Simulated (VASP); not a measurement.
# InSe (R3m) in VASP: a series of runs

Runs on InSe. Level: PBEsol. Tasks: single point.

Program: VASP 6.6.1. These are calculated values, not measurements. Logs are shortened: lines on timing, memory, paths and dates and some standing lists are left out, and cuts for length are marked.

## 1. The cell of the first run

The structure is trigonal, space group R3m (No. 160). Conventional cell: a = 4.000 Å, b = 4.000 Å, c = 22.954 Å, α = 90.00°, β = 90.00°, γ = 120.00°. Within 3.4 Å of In (site symmetry 3m) lie 1 In at 2.58 Å and 3 Se at 2.59 Å. In (site symmetry 3m) has 1 In at 2.58 Å and 3 Se at 2.59 Å within 3.4 Å. Within 3.4 Å of Se (site symmetry 3m) lie 3 In at 2.59 Å. Within 3.4 Å of Se (site symmetry 3m) lie 3 In at 2.59 Å.

## 2. Single point, PBEsol (strain +0.000 along x and y, -0.080 along z)

File INCAR:

```
ALGO = Normal
EDIFF = 1E-6
ENCUT = 520
GGA = PS
ISIF = 2
ISMEAR = 0
LASPH = T
LCHARG = T
LELF = T
LREAL = F
LVHAR = T
LWAVE = F
NBANDS = 27
NELM = 80
PREC = Accurate
SIGMA = 0.03
```

File KPOINTS:

```
k-points
0
Gamma
  12 12 12
```

File POSCAR:

```
InSe
1.0
    1.9999996503      1.1547003365      7.6513364000
   -1.9999996503      1.1547003365      7.6513364000
    0.0000000000     -2.3094006730      7.6513364000
In Se
2 2
Direct
    0.0000000000      0.0000000000      0.0000000000
    0.1122000000      0.1122000000      0.1122000000
    0.6155000000      0.6155000000      0.6155000000
    0.8300000000      0.8300000000      0.8300000000
```

Potentials or basis: VASP PAW PBE potentials, release 64 (In_d, Se).

Run with:

```sh
$ cat potpaw_PBE.64/In_d/POTCAR potpaw_PBE.64/Se/POTCAR > POTCAR
$ mpirun -np 1 vasp_std > vasp.out
```

OUTCAR:

```text
EDIFF = 1E-6
   ENCUT = 520
   GGA = PS
   ISIF = 2
   ISMEAR = 0
   LASPH = T
   LREAL = F
   NELM = 80
   PREC = Accurate

 ion  position               nearest neighbor table
   1  0.000  0.000  0.000-   2 2.58   3 2.59   3 2.59   3 2.59
   2  0.112  0.112  0.112-   1 2.58   4 2.59   4 2.59   4 2.59
   3  0.615  0.615  0.615-   1 2.59   1 2.59   1 2.59
   4  0.830  0.830  0.830-   2 2.59   2 2.59   2 2.59

  LATTYP: Found a trigonal (rhomboedric) cell.
 ALAT       =     7.9922637703
 COS(alpha) =     0.8747579355

  Lattice vectors:

 A1 = (   1.9999996503,   1.1547003365,   7.6513364000)
 A2 = (  -1.9999996503,   1.1547003365,   7.6513364000)
 A3 = (   0.0000000000,  -2.3094006730,   7.6513364000)

Analysis of symmetry for initial positions (statically):
=====================================================================
 Subroutine PRICEL returns:
 Original cell was already a primitive cell.

 Routine SETGRP: Setting up the symmetry group for a
 trigonal (rhombohedral) supercell.

 Subroutine GETGRP returns: Found  6 space group operations
 (whereof  6 operations were pure point group operations)
 out of a pool of 12 trial point group operations.

The static configuration has the point symmetry C_3v.

Analysis of symmetry for dynamics (positions and initial velocities):
=====================================================================
 Subroutine PRICEL returns:
 Original cell was already a primitive cell.

 Routine SETGRP: Setting up the symmetry group for a
 trigonal (rhombohedral) supercell.

 Subroutine GETGRP returns: Found  6 space group operations
 (whereof  6 operations were pure point group operations)
 out of a pool of 12 trial point group operations.

The dynamic configuration has the point symmetry C_3v.

 Subroutine INISYM returns: Found  6 space group operations
 (whereof  6 operations are pure point group operations),
 and found     1 'primitive' translations

----------------------------------------------------------------------------------------

                                     Primitive cell

  volume of cell :     106.0200

  direct lattice vectors                    reciprocal lattice vectors
     1.999999650  1.154700336  7.651336400     0.250000044  0.144337593  0.043565374
    -1.999999650  1.154700336  7.651336400    -0.250000044  0.144337593  0.043565374
     0.000000000 -2.309400673  7.651336400     0.000000000 -0.288675185  0.043565374

  length of vectors
     7.992263770  7.992263770  7.992263770     0.291944009  0.291944009  0.291944009

  position of ions in fractional coordinates (direct lattice)
     0.000000000  0.000000000  0.000000000
     0.112200000  0.112200000  0.112200000
     0.615500000  0.615500000  0.615500000
     0.830000000  0.830000000  0.830000000

  ion indices of the primitive-cell ions
   primitive index   ion index
                 1           1
                 2           2
                 3           3
                 4           4

----------------------------------------------------------------------------------------

 KPOINTS: k-points

Automatic generation of k-mesh.
 Grid dimensions read from file:
 generate k-points for:   12   12   12

 Generating k-lattice:

  Cartesian coordinates                     Fractional coordinates (reciprocal lattice)
     0.020833337  0.012028133  0.003630448     0.083333333 -0.000000000  0.000000000
    -0.020833337  0.012028133  0.003630448    -0.000000000  0.083333333  0.000000000
     0.000000000 -0.024056265  0.003630448     0.000000000  0.000000000  0.083333333

  Length of vectors
     0.024328667  0.024328667  0.024328667

  Shift w.r.t. Gamma in fractional coordinates (k-lattice)
     0.000000000  0.000000000  0.000000000

 Subroutine IBZKPT returns following result:
 ===========================================

 Found    189 irreducible k-points:

 Following reciprocal coordinates:
            Coordinates               Weight
  0.000000  0.000000  0.000000      1.000000
  0.083333  0.000000 -0.000000      6.000000
  0.166667  0.000000 -0.000000      6.000000
  0.250000  0.000000 -0.000000      6.000000
  0.333333  0.000000 -0.000000      6.000000
  0.416667  0.000000  0.000000      6.000000
[... 16 lines left out ...]
  0.500000  0.166667 -0.000000     12.000000
 -0.416667  0.166667 -0.000000     12.000000
 [... further k-points ...]
   k-points           NKPTS =    189   k-points in BZ     NKDIM =    189   number of bands    NBANDS=     27
   number of dos      NEDOS =    301   number of ions     NIONS =      4
   total plane-waves  NPLWV = 216000
   dimension x,y,z NGX =    60 NGY =   60 NGZ =   60
   dimension x,y,z NGXF=   120 NGYF=  120 NGZF=  120
   ions per type =               2   2
   NGX,Y,Z   is equivalent  to a cutoff of  12.48, 12.48, 12.48 a.u.
   NGXF,Y,Z  is equivalent  to a cutoff of  24.96, 24.96, 24.96 a.u.
 SYSTEM =  unknown system
   PREC   = accura    normal or accurate (medium, high low for compatibility)
   ISTART =      0    job   : 0-new  1-cont  2-samecut
   ICHARG =      2    charge: 1-file 2-atom 10-const
   ISPIN  =      1    spin polarized calculation?
   LNONCOLLINEAR =      F non collinear calculations
   LSORBIT =      F    spin-orbit coupling
   LASPH  =      T    aspherical Exc in radial PAW
   ENCUT  =  520.0 eV  38.22 Ry    6.18 a.u.  14.86 14.86 14.86*2*pi/ulx,y,z
   NELM   =     80;   NELMIN=  2; NELMDL= -5     # of ELM steps
   EDIFF  = 0.1E-05   stopping-criterion for ELM
   LREAL  =      F    real-space projection
   EDIFFG = 0.1E-04   stopping-criterion for IOM
   NSW    =      0    number of steps for IOM
   IBRION =     -1    ionic relax: 0-MD 1-quasi-New 2-CG
   NFREE  =      0    steps in history (QN), initial steepest desc. (CG)
   ISIF   =      2    stress and relaxation
   ISYM   =      2    0-nonsym 1-usesym 2-fastsym
   POTIM  = 0.5000    time-step for ionic-motion
   TEBEG  =    0.0;   TEEND  =   0.0 temperature during run
   PSTRESS=    0.0 pullay stress
   NELECT =      38.0000    total number of electrons
   NUPDOWN=      -1.0000    fix difference up-down
   EMIN   =  10.00;   EMAX   =-10.00  energy-range for DOS
   EFERMI =   0.00;   METHOD = LEGACY
   ISMEAR =     0;   SIGMA  =   0.03  broadening in eV -4-tet -1-fermi 0-gaus
   EFERMI_NEDOS =   21; number of points for ismear=-14 and -15
   IALGO  =     38    algorithm
   IMIX   =      4    mixing-type and parameters
     AMIX     =   0.40;   BMIX     =  1.00
     AMIX_MAG =   1.60;   BMIX_MAG =  1.00
  volume/ion in A,a.u.               =      26.50       178.86
  Fermi-wavevector in a.u.,A,eV,Ry     =   1.162894  2.197551 18.399462  1.352322
  Thomas-Fermi vector in A             =   2.299450
   LORBIT       =      0    0 simple, 1 ext, 2 COOP (PROOUT), +10 PAW based schemes
   GGA     = PS    functional components
   LHFCALC =     F    Hartree Fock is set to
   AEXX    =    0.0000 exact exchange contribution
   IVDW    =     0    specifies the selected vdW correction
   LEPSILON=     F    determine dielectric tensor
   LRPA    =     F    only Hartree local field effects (RPA)
 non-spin polarized calculation
 Gauss-broadening in eV      SIGMA  =   0.03
  energy-cutoff  :      520.00
  volume of cell :      106.02
 maximum number of plane-waves:      2881
   NGX = 29   NGY = 29   NGZ = 29

 number of electron      38.0000000 magnetization

 Free energy of the ion-electron system (eV)
  ---------------------------------------------------
  ext. energy  EPLUGINS =         0.00000000
  ---------------------------------------------------
  free energy    TOTEN  =       -15.34063208 eV

  energy without entropy =      -15.34063206  energy(sigma->0) =      -15.34063207

 E-fermi :   5.3501     XC(G=0):  -9.5599

 val. band max:        5.2680043188   @ k =   0.5000   0.5000   0.5000
 cond. band min:       5.4286102719   @ k =   0.5000   0.5000   0.5000
 fundamental gap:      0.1606059531
 Fermi energy:         5.3500676487

 k-point     1 :       0.0000    0.0000    0.0000
  band No.  band energies     occupation
      1     -10.1947      2.00000
      2      -9.8409      2.00000
      3      -9.8409      2.00000
      4      -9.6726      2.00000
      5      -9.6726      2.00000
      6      -9.6442      2.00000
[... 19 lines left out ...]
     26      10.8066      0.00000
     27      12.3362      0.00000

 k-point     2 :       0.0833    0.0000   -0.0000
  band No.  band energies     occupation
      1     -10.1927      2.00000
      2      -9.8806      2.00000
      3      -9.8411      2.00000
      4      -9.6923      2.00000
      5      -9.6815      2.00000
      6      -9.6669      2.00000
[... 19 lines left out ...]
     26      10.8046      0.00000
     27      12.4314      0.00000

 k-point     3 :       0.1667    0.0000   -0.0000
  band No.  band energies     occupation
      1     -10.1884      2.00000
      2      -9.9659      2.00000
      3      -9.8420      2.00000
      4      -9.7878      2.00000
      5      -9.6954      2.00000
      6      -9.6509      2.00000
[... 19 lines left out ...]
     26      10.9475      0.00000
     27      11.7549      0.00000

 k-point     4 :       0.2500    0.0000   -0.0000
  band No.  band energies     occupation
      1     -10.1870      2.00000
      2     -10.0470      2.00000
      3      -9.8830      2.00000
      4      -9.8440      2.00000
      5      -9.7084      2.00000
      6      -9.6281      2.00000
[... 19 lines left out ...]
     26      11.4457      0.00000
     27      11.7477      0.00000
[... 516 lines left out ...]
      4      -9.8572      2.00000
      5      -9.7106      2.00000
      6      -9.6106      2.00000
[... 19 lines left out ...]
     26      11.4542      0.00000
     27      12.2773      0.00000

 k-point    23 :       0.5000    0.1667   -0.0000
  band No.  band energies     occupation
      1     -10.2107      2.00000
      2     -10.1168      2.00000
      3     -10.0223      2.00000
      4      -9.8622      2.00000
      5      -9.7138      2.00000
      6      -9.5997      2.00000
[... 19 lines left out ...]
     26      12.2017      0.00000
     27      12.4196      0.00000

 k-point    24 :      -0.4167    0.1667   -0.0000
  band No.  band energies     occupation
      1     -10.2187      2.00000
      2     -10.1198      2.00000
      3     -10.0336      2.00000
      4      -9.8640      2.00000
      5      -9.7150      2.00000
      6      -9.5957      2.00000
[... 19 lines left out ...]
     26      12.5390      0.00000
     27      12.8959      0.00000

 [... further k-points ...]

------------------------ aborting loop because EDIFF is reached ----------------------------------------

  FORCE on cell =-STRESS in cart. coord.  units (eV):
  Direction    XX          YY          ZZ          XY          YZ          ZX
  --------------------------------------------------------------------------------------
  -------------------------------------------------------------------------------------
  Total        2.3782877      2.3782877      6.4521094      0.0000000      0.0000000      0.0000000
  in kB       35.9407570     35.9407570     97.5044748      0.0000000      0.0000000      0.0000000
  external PRESSURE =      56.4619963 kB  Pullay stress =       0.0000000 kB

 VOLUME and BASIS-vectors are now :
 -----------------------------------------------------------------------------
  energy-cutoff  :      520.00
  volume of cell :      106.02
      direct lattice vectors                 reciprocal lattice vectors
     1.999999650  1.154700336  7.651336400     0.250000044  0.144337593  0.043565374
    -1.999999650  1.154700336  7.651336400    -0.250000044  0.144337593  0.043565374
     0.000000000 -2.309400673  7.651336400     0.000000000 -0.288675185  0.043565374

 POSITION                                       TOTAL-FORCE (eV/Angst)
 -----------------------------------------------------------------------------------
      0.00000      0.00000      0.00000         0.000000      0.000000     -0.719821
      0.00000      0.00000      2.57544         0.000000      0.000000      0.716151
      0.00000      0.00000     14.12819         0.000000      0.000000     -0.648874
      0.00000      0.00000     19.05183         0.000000     -0.000000      0.652544
 -----------------------------------------------------------------------------------
    total drift:                                0.000000     -0.000000     -0.000111

  FREE ENERGIE OF THE ION-ELECTRON SYSTEM (eV)
  ---------------------------------------------------
  free  energy   TOTEN  =       -15.3406320800 eV

  energy  without entropy=      -15.3406320584  energy(sigma->0) =      -15.34063207
```

It took 51 min on 1 thread of Oxide Virtual Turin-like, shared host; peak memory 0.77 GiB.

What came out:

* Free energy: -15.3406 eV
* Pressure: 5.6 GPa
* Largest force: 0.720 eV/Å
* Band gap on the k mesh: 0.16 eV

Forces in eV/Å, atoms in the order of the input:
```
In   0.000  0.000 -0.720
In   0.000  0.000  0.716
Se   0.000  0.000 -0.649
Se   0.000  0.000  0.653
```

Levels at points of the mesh, in eV from the valence-band top:
```
           k point  band 16  band 17  band 18  band 19  band 20  band 21  band 22  band 23
(0.00, 0.00, 0.00)    -1.94    -1.91    -1.75    -1.75     1.46     1.78     3.68     3.68
(0.50, 0.00, 0.00)    -3.06    -2.90    -2.84    -1.91     0.70     1.83     3.93     4.05
(0.50, 0.50, 0.00)    -3.32    -3.10    -2.52    -1.78     0.91     1.72     3.16     3.34
(0.50, 0.50, 0.50)    -2.06    -1.61    -1.61     0.00     0.16     1.53     3.52     3.52
```

Caveat: the cell differs from its parent crystal (strain +0.000 along x and y, -0.080 along z); the stress differs along the axes, from 4 to 10 GPa; the PAW data sets were made with another functional, which shifts forces and pressure a little; spin-orbit coupling is left out, which moves the levels of the heavy elements. A k mesh can miss the band edges.

## 3. Single point, PBEsol (strain -0.040 along x and y, +0.000 along z)

File INCAR:

```
SYSTEM = InSe
  PREC = Accurate
  ENCUT = 520
  EDIFF = 1E-7
  ISMEAR = 0
  SIGMA = 0.03
  LREAL = .False.
  LASPH = .True.
  NELM = 60
  ALGO = Normal
  ISIF = 2
  LWAVE = .False.
  LCHARG = .True.
  GGA = PS
  LELF = .True.
  LVHAR = .True.
  NBANDS = 27
```

File KPOINTS:

```
regular mesh
0
Gamma
  12 12 12
  0 0 0
```

File POSCAR:

```
InSe
1.0
    1.9199996643      1.1085123230      8.3166700000
   -1.9199996643      1.1085123230      8.3166700000
    0.0000000000     -2.2170246461      8.3166700000
In Se
2 2
Direct
    0.0000000000      0.0000000000      0.0000000000
    0.1122000000      0.1122000000      0.1122000000
    0.6155000000      0.6155000000      0.6155000000
    0.8300000000      0.8300000000      0.8300000000
```

Potentials or basis: VASP PAW PBE potentials, release 64 (In_d, Se).

Run with:

```sh
$ cat potpaw_PBE.64/In_d/POTCAR potpaw_PBE.64/Se/POTCAR > POTCAR
$ mpirun -np 1 vasp_std > vasp.out
```

Run time: 73 min. Hardware: 1 thread of Oxide Virtual Turin-like, shared host; peak memory 0.83 GiB.

The run converged. Its results:

- Free energy: -15.3929 eV
- Pressure: 5.7 GPa
- Largest force: 0.941 eV/Å
- Band gap on the k mesh: 0.78 eV

Forces on the atoms (eV/Å):
```
In   0.000  0.000  0.941
In   0.000  0.000 -0.933
Se   0.000  0.000 -0.726
Se   0.000  0.000  0.719
```

Stress tensor (GPa, compression positive):
```
7.07 0.00 0.00
0.00 7.07 0.00
0.00 0.00 3.00
```

Levels at points of the mesh, in eV from the valence-band top:
```tsv
k point	band 16	band 17	band 18	band 19	band 20	band 21	band 22	band 23
(0.00, 0.00, 0.00)	-1.16	-1.16	-1.03	-1.03	2.16	2.46	4.83	4.83
(0.50, 0.00, 0.00)	-2.62	-2.39	-2.23	-1.78	1.16	2.20	3.53	4.02
(0.50, 0.50, 0.00)	-2.94	-2.55	-2.04	-1.60	1.19	2.14	3.17	3.57
(0.50, 0.50, 0.50)	-1.23	-0.95	-0.95	0.00	0.78	2.53	4.72	4.72
```

Caveat: the cell differs from its parent crystal (strain -0.040 along x and y, +0.000 along z); the cell stands under pressure; the PAW data sets were made with another functional, which shifts forces and pressure a little; spin-orbit coupling is left out, which moves the levels of the heavy elements. A k mesh can miss the band edges.
